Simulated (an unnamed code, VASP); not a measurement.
**GeSe5 in VASP and in the unnamed code**

```xyz
6
Lattice="3.5677 2.0598 3.4450 -3.5677 2.0598 3.4450 0.0000 -4.1197 3.4450" Properties=species:S:1:pos:R:3 pbc="T T T"
Ge    0.0000    0.0000    5.1675
Se    1.7839   -1.0299    3.4450
Se    0.0000    2.0598    3.4450
Se   -1.7839   -1.0299    3.4450
Se    0.0000    0.0000    1.8394
Se    0.0000    0.0000    8.4956
```

Alike in both runs: task relaxation of cell and atoms; functional PBE; k mesh 6 × 6 × 6; occupations gaussian, width 0.1 eV; no spin polarisation.

|  | VASP | unnamed code |
| --- | --- | --- |
| version | VASP 6.6.1 | unnamed code |
| potentials or method | VASP PAW PBE potentials, release 64 (Ge_d, Se) | scalar-relativistic, plane waves, PAW |
| plane-wave cutoff (eV) | 600 | 420 |
| valence electrons in the cell | 44 | 94 |

```csv
,VASP,unnamed code,unnamed code less VASP
"gap on the k mesh at the Fermi level, each at its own relaxed structure (eV)",none,none,-
relaxed volume (Å³/atom),25.34,25.31,-0.030
relaxed length of the cell vector where the two differ most in proportion (Å),5.372,5.370,-0.0021
```

A gap of «none» marks a metal or a gap that the smearing closes. VASP's potentials hold 44 valence electrons a cell and the unnamed code's 94, so a difference there can come from the potentials and not from the codes.

Cost of the runs:

- unnamed code: 23 s of wall time on 3 threads of an Arm Neoverse V2, started by `dft run input.yaml --threads 3 --pin off --max-ram 7680MiB --backend cpu --events-out ev --progress --plain --runs-dir out`.

Each run was timed once on a host shared with other jobs, which can slow it. The unnamed code's time covers its whole relaxation, of 4 steps. The unnamed code was a development build. These times show the scale of the cost.
